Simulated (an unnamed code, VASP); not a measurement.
# One calculation of Sn, two programs

Contents of INCAR:

```
SYSTEM = Sn
PREC = Accurate ; ENCUT = 600
EDIFF = 1E-6 ; ISMEAR = -1
SIGMA = 0.1 ; LREAL = .False.
LASPH = .True. ; NELM = 100
ALGO = Normal ; ISIF = 3
LWAVE = .False. ; LCHARG = .False.
GGA = PE ; IBRION = 2
NSW = 80 ; EDIFFG = -0.01
```

KPOINTS

```
regular mesh
0
Gamma
  9 9 9
  0 0 0
```

The input POSCAR:

```
Sn
1.0
    0.0000000000      3.2456000000      3.2456000000
    3.2456000000      0.0000000000      3.2456000000
    3.2456000000      3.2456000000      0.0000000000
Sn
2
Direct
    0.5000000000      0.5000000000      0.5000000000
    0.7500000000      0.7500000000      0.7500000000
```

Input for the unnamed code:

```yaml
crystal:
  lattice:
    - [0.0, 3.2456, 3.2456]
    - [3.2456, 0.0, 3.2456]
    - [3.2456, 3.2456, 0.0]
  atoms:
    - { symbol: Sn, position: [0.5, 0.5, 0.5] }
    - { symbol: Sn, position: [0.75, 0.75, 0.75] }
hamiltonian:
  xc: pbe
  pseudopotentials:
    kind: paw
    paw:
      Sn: "pseudopotentials/Sn.paw"
basis:
  ecutwfc: 420
  fft_grid_basis: typed
kpoints:
  mp_grid: { grid: [9, 9, 9], shift: [0, 0, 0] }
magnetization:
  spin_polarized: false
scf:
  occupations: { method: fermi_dirac, width: 0.1 }
relax:
  max_steps: 60
  f_tol: 0.01
  cell: {}
```

Alike in both runs: task relaxation of cell and atoms; functional PBE; k mesh 9 × 9 × 9; occupations fermi-dirac, width 0.1 eV; no spin polarisation.

|  | VASP | unnamed code |
| --- | --- | --- |
| version | VASP 6.6.1 | unnamed code |
| potentials or method | VASP PAW PBE potentials, release 64 (Sn_d) | plane waves (420 eV) with PAW, scalar-relativistic |
| plane-wave cutoff (eV) | 600 | 420 |
| valence electrons in the cell | 28 | 28 |

VASP gave:

- relaxed volume (Å³/atom): 36.85
- relaxed length of the cell vector where the two differ most in proportion (Å): 4.706

Task: Estimate the unnamed code's values.

Result: Relaxed volume (Å³/atom): 36.89; relaxed length of the cell vector where the two differ most in proportion (Å): 4.708.
